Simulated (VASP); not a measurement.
# PtPbBrO (P4/nmm) in VASP: notebook

PtPbBrO is run at these levels: r2SCAN; tasks: single point.

Program: VASP 6.6.1. These are calculated values, not measurements. Logs are shortened: lines on timing, memory, paths and dates and some standing lists are left out, and cuts for length are marked.

## 1. The cell of the first run

It takes space group P4/nmm (No. 129, tetragonal). The conventional cell has a = 3.937 Å, b = 3.937 Å, c = 10.949 Å, α = 90.00°, β = 90.00°, γ = 90.00°. Pb (site symmetry 4mm) has 4 O at 2.30 Å within 3.0 Å. Within 3.6 Å of Pt (site symmetry 4mm) lie 5 Br at 2.75 to 2.86 Å. Within 3.6 Å of Br (site symmetry 4mm) lie 5 Pt at 2.75 to 2.86 Å and 1 Pb at 3.23 Å and 4 Br at 3.49 Å. O (site symmetry -4m2) has 4 Pb at 2.30 Å and 4 O at 2.78 Å within 3.0 Å.

## 2. Single point, r2SCAN

Contents of POSCAR:

```
PtPbBrO
1.0
    3.9373190000      0.0000000000      0.0000000000
    0.0000000000      3.9373190000      0.0000000000
    0.0000000000      0.0000000000     10.9485370000
Pb Pt Br O
2 2 2 2
Direct
    0.2500000000      0.2500000000      0.8912000000
    0.7500000000      0.7500000000      0.1088000000
    0.2500000000      0.2500000000      0.3447000000
    0.7500000000      0.7500000000      0.6553000000
    0.2500000000      0.2500000000      0.5960000000
    0.7500000000      0.7500000000      0.4040000000
    0.7500000000      0.2500000000      0.0000000000
    0.2500000000      0.7500000000      0.0000000000
```

Contents of INCAR.step1:

```
ALGO = Normal
EDIFF = 1E-4
ENCUT = 520
GGA = PE
ISMEAR = -1
LASPH = T
LCHARG = F
LREAL = F
LWAVE = T
NBANDS = 47
NELM = 60
PREC = Accurate
SIGMA = 0.1
```

Contents of INCAR.step2:

```
ALGO = Normal
EDIFF = 1E-7
ENCUT = 520
ISIF = 2
ISMEAR = -1
ISTART = 1
LASPH = T
LCHARG = T
LELF = T
LMIXTAU = T
LREAL = F
LVHAR = T
LWAVE = F
METAGGA = R2SCAN
NBANDS = 47
NELM = 60
PREC = Accurate
SIGMA = 0.1
```

Contents of KPOINTS:

```
k-points
0
Gamma
  5 5 2
```

Potentials or basis: VASP PAW PBE potentials, release 64 (Pb_d, Pt, Br, O).

Started as:

```console
> cat potpaw_PBE.64/Pb_d/POTCAR potpaw_PBE.64/Pt/POTCAR potpaw_PBE.64/Br/POTCAR potpaw_PBE.64/O/POTCAR > POTCAR
> cp INCAR.step1 INCAR
> mpirun -np 1 vasp_std > vasp.out
> cp INCAR.step2 INCAR
> mpirun -np 1 vasp_std > vasp.out
```

OUTCAR:

```text
EDIFF = 1E-7
   ENCUT = 520
   ISIF = 2
   ISMEAR = -1
   ISTART = 1
   LASPH = T
   LREAL = F
   METAGGA = R2SCAN
   NELM = 60
   PREC = Accurate

 ion  position               nearest neighbor table
   1  0.250  0.250  0.891-   7 2.30   8 2.30   8 2.30   7 2.30   5 3.23   2 3.66   2 3.66   2 3.66
                             2 3.66   4 3.80   4 3.80   4 3.80   4 3.80
   2  0.750  0.750  0.109-   7 2.30   8 2.30   7 2.30   8 2.30   6 3.23   1 3.66   1 3.66   1 3.66
                             1 3.66   3 3.80   3 3.80   3 3.80   3 3.80
   3  0.250  0.250  0.345-   5 2.75   6 2.86   6 2.86   6 2.86   6 2.86   2 3.80   2 3.80   2 3.80
                             2 3.80
   4  0.750  0.750  0.655-   6 2.75   5 2.86   5 2.86   5 2.86   5 2.86   1 3.80   1 3.80   1 3.80
                             1 3.80
   5  0.250  0.250  0.596-   3 2.75   4 2.86   4 2.86   4 2.86   4 2.86   1 3.23
   6  0.750  0.750  0.404-   4 2.75   3 2.86   3 2.86   3 2.86   3 2.86   2 3.23
   7  0.750  0.250  0.000-   1 2.30   2 2.30   2 2.30   1 2.30
   8  0.250  0.750  0.000-   1 2.30   2 2.30   1 2.30   2 2.30

  LATTYP: Found a simple tetragonal cell.
 ALAT       =     3.9373190000
 C/A-ratio  =     2.7807086497

  Lattice vectors:

 A1 = (   3.9373190000,   0.0000000000,   0.0000000000)
 A2 = (   0.0000000000,   3.9373190000,   0.0000000000)
 A3 = (   0.0000000000,   0.0000000000,  10.9485370000)

Analysis of symmetry for initial positions (statically):
=====================================================================
 Subroutine PRICEL returns:
 Original cell was already a primitive cell.

 Routine SETGRP: Setting up the symmetry group for a
 simple tetragonal supercell.

 Subroutine GETGRP returns: Found 16 space group operations
 (whereof  4 operations were pure point group operations)
 out of a pool of 16 trial point group operations.

The static configuration has the point symmetry C_2h.
 The point group associated with its full space group is D_4h.

Analysis of symmetry for dynamics (positions and initial velocities):
=====================================================================
 Subroutine PRICEL returns:
 Original cell was already a primitive cell.

 Routine SETGRP: Setting up the symmetry group for a
 simple tetragonal supercell.

 Subroutine GETGRP returns: Found 16 space group operations
 (whereof  4 operations were pure point group operations)
 out of a pool of 16 trial point group operations.

The dynamic configuration has the point symmetry C_2h.
 The point group associated with its full space group is D_4h.

 Subroutine INISYM returns: Found 16 space group operations
 (whereof  4 operations are pure point group operations),
 and found     1 'primitive' translations

----------------------------------------------------------------------------------------

                                     Primitive cell

  volume of cell :     169.7295

  direct lattice vectors                    reciprocal lattice vectors
     3.937319000  0.000000000  0.000000000     0.253979929  0.000000000  0.000000000
     0.000000000  3.937319000  0.000000000     0.000000000  0.253979929  0.000000000
     0.000000000  0.000000000 10.948537000     0.000000000  0.000000000  0.091336404

  length of vectors
     3.937319000  3.937319000 10.948537000     0.253979929  0.253979929  0.091336404

  position of ions in fractional coordinates (direct lattice)
     0.250000000  0.250000000  0.891200000
     0.750000000  0.750000000  0.108800000
     0.250000000  0.250000000  0.344700000
     0.750000000  0.750000000  0.655300000
     0.250000000  0.250000000  0.596000000
     0.750000000  0.750000000  0.404000000
     0.750000000  0.250000000  0.000000000
     0.250000000  0.750000000  0.000000000

  ion indices of the primitive-cell ions
   primitive index   ion index
                 1           1
                 2           2
                 3           3
                 4           4
                 5           5
                 6           6
                 7           7
                 8           8

----------------------------------------------------------------------------------------

 KPOINTS: k-points

Automatic generation of k-mesh.
 Grid dimensions read from file:
 generate k-points for:    5    5    2

 Generating k-lattice:

  Cartesian coordinates                     Fractional coordinates (reciprocal lattice)
     0.050795986  0.000000000  0.000000000     0.200000000  0.000000000  0.000000000
     0.000000000  0.050795986  0.000000000     0.000000000  0.200000000  0.000000000
     0.000000000  0.000000000  0.045668202     0.000000000  0.000000000  0.500000000

  Length of vectors
     0.050795986  0.050795986  0.045668202

  Shift w.r.t. Gamma in fractional coordinates (k-lattice)
     0.000000000  0.000000000  0.000000000

 Subroutine IBZKPT returns following result:
 ===========================================

 Found     12 irreducible k-points:

 Following reciprocal coordinates:
            Coordinates               Weight
  0.000000  0.000000  0.000000      1.000000
  0.200000  0.000000  0.000000      4.000000
  0.400000  0.000000  0.000000      4.000000
  0.200000  0.200000  0.000000      4.000000
  0.400000  0.200000  0.000000      8.000000
  0.400000  0.400000  0.000000      4.000000
  0.000000  0.000000  0.500000      1.000000
  0.200000  0.000000  0.500000      4.000000
  0.400000  0.000000  0.500000      4.000000
  0.200000  0.200000  0.500000      4.000000
  0.400000  0.200000  0.500000      8.000000
  0.400000  0.400000  0.500000      4.000000
   k-points           NKPTS =     12   k-points in BZ     NKDIM =     12   number of bands    NBANDS=     47
   number of dos      NEDOS =    301   number of ions     NIONS =      8
   total plane-waves  NPLWV =  75600
   dimension x,y,z NGX =    30 NGY =   30 NGZ =   84
   dimension x,y,z NGXF=    60 NGYF=   60 NGZF=  168
   ions per type =               2   2   2   2
   NGX,Y,Z   is equivalent  to a cutoff of  12.67, 12.67, 12.75 a.u.
   NGXF,Y,Z  is equivalent  to a cutoff of  25.33, 25.33, 25.51 a.u.
 SYSTEM =  unknown system
   PREC   = accura    normal or accurate (medium, high low for compatibility)
   ISTART =      1    job   : 0-new  1-cont  2-samecut
   ICHARG =      0    charge: 1-file 2-atom 10-const
   ISPIN  =      1    spin polarized calculation?
   LNONCOLLINEAR =      F non collinear calculations
   LSORBIT =      F    spin-orbit coupling
   LASPH  =      T    aspherical Exc in radial PAW
   ENCUT  =  520.0 eV  38.22 Ry    6.18 a.u.   7.32  7.32 20.36*2*pi/ulx,y,z
   NELM   =     60;   NELMIN=  2; NELMDL=  0     # of ELM steps
   EDIFF  = 0.1E-06   stopping-criterion for ELM
   LREAL  =      F    real-space projection
   EDIFFG = 0.1E-05   stopping-criterion for IOM
   NSW    =      0    number of steps for IOM
   IBRION =     -1    ionic relax: 0-MD 1-quasi-New 2-CG
   NFREE  =      0    steps in history (QN), initial steepest desc. (CG)
   ISIF   =      2    stress and relaxation
   ISYM   =      2    0-nonsym 1-usesym 2-fastsym
   POTIM  = 0.5000    time-step for ionic-motion
   TEBEG  =    0.0;   TEEND  =   0.0 temperature during run
   PSTRESS=    0.0 pullay stress
   NELECT =      74.0000    total number of electrons
   NUPDOWN=      -1.0000    fix difference up-down
   EMIN   =  10.00;   EMAX   =-10.00  energy-range for DOS
   EFERMI =   0.00;   METHOD = LEGACY
   ISMEAR =    -1;   SIGMA  =   0.10  broadening in eV -4-tet -1-fermi 0-gaus
   EFERMI_NEDOS =   21; number of points for ismear=-14 and -15
   IALGO  =     38    algorithm
   IMIX   =      4    mixing-type and parameters
     AMIX     =   0.40;   BMIX     =  1.00
     AMIX_MAG =   1.60;   BMIX_MAG =  1.00
  volume/ion in A,a.u.               =      21.22       143.17
  Fermi-wavevector in a.u.,A,eV,Ry     =   1.241365  2.345840 20.966416  1.540988
  Thomas-Fermi vector in A             =   2.375766
   LORBIT       =      0    0 simple, 1 ext, 2 COOP (PROOUT), +10 PAW based schemes
   METAGGA = R2SCAN    functional components
   LHFCALC =     F    Hartree Fock is set to
   AEXX    =    0.0000 exact exchange contribution
   IVDW    =     0    specifies the selected vdW correction
   LEPSILON=     F    determine dielectric tensor
   LRPA    =     F    only Hartree local field effects (RPA)
 non-spin polarized calculation
  energy-cutoff  :      520.00
  volume of cell :      169.73
 maximum number of plane-waves:      4608
 NGX is ok and might be reduce to    30

 number of electron      74.0000001 magnetization

 Free energy of the ion-electron system (eV)
  ---------------------------------------------------
  ext. energy  EPLUGINS =         0.00000000
  ---------------------------------------------------
  free energy    TOTEN  =      -254.86890002 eV

  energy without entropy =     -254.68422643  energy(sigma->0) =     -254.77656323

 E-fermi :   4.9183     XC(G=0): -10.7613

 val. band max:        4.9012280626   @ k =   0.4000   0.0000   0.5000
 cond. band min:       5.0437608018   @ k =   0.4000   0.2000   0.5000
 fundamental gap:      0.1425327392
 Fermi energy:         4.9182832760

 k-point     1 :       0.0000    0.0000    0.0000
  band No.  band energies     occupation
      1     -14.7312      2.00000
      2     -14.0229      2.00000
      3     -12.3310      2.00000
      4     -11.6600      2.00000
      5     -11.5783      2.00000
      6     -11.5783      2.00000
[... 39 lines left out ...]
     46      12.2568      0.00000
     47      12.2568      0.00000

 k-point     2 :       0.2000    0.0000    0.0000
  band No.  band energies     occupation
      1     -14.6406      2.00000
      2     -14.0709      2.00000
      3     -12.1931      2.00000
      4     -11.6473      2.00000
      5     -11.5712      2.00000
      6     -11.5497      2.00000
[... 492 lines left out ...]
 k-point    12 :       0.4000    0.4000    0.5000
  band No.  band energies     occupation
      1     -14.3108      2.00000
      2     -14.2461      2.00000
      3     -11.7248      2.00000
      4     -11.6575      2.00000
      5     -11.4741      2.00000
      6     -11.4552      2.00000
[... 39 lines left out ...]
     46      11.5656      0.00000
     47      12.1198      0.00000

------------------------ aborting loop because EDIFF is reached ----------------------------------------

  FORCE on cell =-STRESS in cart. coord.  units (eV):
  Direction    XX          YY          ZZ          XY          YZ          ZX
  --------------------------------------------------------------------------------------
  -------------------------------------------------------------------------------------
  Total       -3.6731382     -3.6731382      4.3313922      0.0000000      0.0000000      0.0000000
  in kB      -34.6729313    -34.6729313     40.8865814      0.0000000      0.0000000      0.0000000
  external PRESSURE =      -9.4864270 kB  Pullay stress =       0.0000000 kB

 VOLUME and BASIS-vectors are now :
 -----------------------------------------------------------------------------
  energy-cutoff  :      520.00
  volume of cell :      169.73
      direct lattice vectors                 reciprocal lattice vectors
     3.937319000  0.000000000  0.000000000     0.253979929  0.000000000  0.000000000
     0.000000000  3.937319000  0.000000000     0.000000000  0.253979929  0.000000000
     0.000000000  0.000000000 10.948537000     0.000000000  0.000000000  0.091336404

 POSITION                                       TOTAL-FORCE (eV/Angst)
 -----------------------------------------------------------------------------------
      0.98433      0.98433      9.75734         0.000000      0.000000     -0.093849
      2.95299      2.95299      1.19120        -0.000000     -0.000000      0.093849
      0.98433      0.98433      3.77396        -0.000000     -0.000000      1.004289
      2.95299      2.95299      7.17458         0.000000     -0.000000     -1.004289
      0.98433      0.98433      6.52533         0.000000     -0.000000      0.891405
      2.95299      2.95299      4.42321        -0.000000     -0.000000     -0.891405
      2.95299      0.98433      0.00000        -0.000000     -0.000000      0.000000
      0.98433      2.95299      0.00000         0.000000     -0.000000      0.000000
 -----------------------------------------------------------------------------------
    total drift:                                0.000000      0.000000     -0.000000

  FREE ENERGIE OF THE ION-ELECTRON SYSTEM (eV)
  ---------------------------------------------------
  free  energy   TOTEN  =      -254.8689000236 eV

  energy  without entropy=     -254.6842264270  energy(sigma->0) =     -254.77656323
```

Wall time 6.2 min (1 thread of Intel Xeon (Emerald Rapids), shared host); peak memory 0.35 GiB.

Results:

| Item | Value |
| --- | --- |
| Free energy | -254.8689 eV |
| Pressure | -0.9 GPa |
| Largest force | 1.004 eV/Å |
| Band gap on the k mesh | zero (bands 37 and 38 overlap by 0.89 eV) |

Forces on the atoms (eV/Å):
```
Pb   0.000  0.000 -0.094
Pb   0.000  0.000  0.094
Pt   0.000  0.000  1.004
Pt   0.000  0.000 -1.004
Br   0.000  0.000  0.891
Br   0.000  0.000 -0.891
O    0.000  0.000  0.000
O    0.000  0.000  0.000
```

Levels at points of the mesh, in eV from the Fermi level:
```
           k point  band 33  band 34  band 35  band 36  band 37  band 38  band 39  band 40  band 41  band 42
(0.00, 0.00, 0.00)    -1.41    -1.29    -1.11    -1.11    -0.62    -0.32    -0.10     1.22     3.08     4.71
(0.00, 0.00, 0.50)    -1.40    -1.36    -1.29    -1.13    -1.13    -0.58     0.60     1.32     3.28     4.48
```

Caveat: the stress differs along the axes, from -3 to 4 GPa; the PAW data sets were made with another functional, which shifts forces and pressure a little; spin-orbit coupling is left out, which moves the levels of the heavy elements.

## 3. Single point, r2SCAN

POSCAR is that of step 2.

Contents of INCAR.step1:

```
SYSTEM = PtPbBrO
PREC = Accurate ; ENCUT = 660
ISMEAR = -1 ; SIGMA = 0.1
LREAL = .False. ; LASPH = .True.
NELM = 120 ; NBANDS = 47
GGA = PE ; ALGO = Normal
EDIFF = 1E-5 ; LWAVE = .True.
LCHARG = .False. ; GGA_COMPAT = .False.
```

Contents of INCAR.step2:

```
SYSTEM = PtPbBrO
PREC = Accurate ; ENCUT = 660
EDIFF = 1E-6 ; ISMEAR = -1
SIGMA = 0.1 ; LREAL = .False.
LASPH = .True. ; NELM = 120
ALGO = Normal ; ISIF = 2
LWAVE = .False. ; LCHARG = .False.
METAGGA = R2SCAN ; LMIXTAU = .True.
NBANDS = 47 ; ISTART = 1
GGA_COMPAT = .False.
```

Contents of KPOINTS:

```
regular mesh
0
Gamma
  5 5 2
  0 0 0
```

Potentials or basis: VASP PAW PBE potentials, release 64 (Pb_d, Pt, Br, O).

Started as:

```console
> cat potpaw_PBE.64/Pb_d/POTCAR potpaw_PBE.64/Pt/POTCAR potpaw_PBE.64/Br/POTCAR potpaw_PBE.64/O/POTCAR > POTCAR
> cp INCAR.step1 INCAR
> mpirun -np 1 vasp_std > vasp.out
> cp INCAR.step2 INCAR
> mpirun -np 1 vasp_std > vasp.out
```

It took 7.3 min on 1 thread of Intel Xeon (Emerald Rapids), shared host; peak memory 0.47 GiB.

The run converged. Its results:

```yaml
Free_energy: -254.8790 eV
Pressure: -1.0 GPa
Largest_force: 1.004 eV/Å
Band_gap_on_the_k_mesh: zero (bands 37 and 38 overlap by 0.89 eV)
```

Forces on the atoms (eV/Å):
```
Pb   0.000  0.000 -0.087
Pb   0.000  0.000  0.087
Pt   0.000  0.000  1.004
Pt   0.000  0.000 -1.004
Br   0.000  0.000  0.892
Br   0.000  0.000 -0.892
O    0.000  0.000  0.000
O    0.000  0.000  0.000
```

Stress tensor (GPa, compression positive):
```
-3.49  0.00  0.00
 0.00 -3.49  0.00
 0.00  0.00  4.07
```

Levels at points of the mesh, in eV from the Fermi level:
| k point | band 34 | band 35 | band 36 | band 37 | band 38 | band 39 | band 40 | band 41 |
| --- | --- | --- | --- | --- | --- | --- | --- | --- |
| (0.00, 0.00, 0.00) | -1.29 | -1.11 | -1.11 | -0.62 | -0.32 | -0.10 | 1.22 | 3.08 |
| (0.00, 0.00, 0.50) | -1.36 | -1.29 | -1.13 | -1.13 | -0.58 | 0.60 | 1.32 | 3.28 |

Caveat: the stress differs along the axes, from -3 to 4 GPa; the PAW data sets were made with another functional, which shifts forces and pressure a little; spin-orbit coupling is left out, which moves the levels of the heavy elements.

The gap in the log of VASP goes by the Fermi energy; the results here count the filled bands.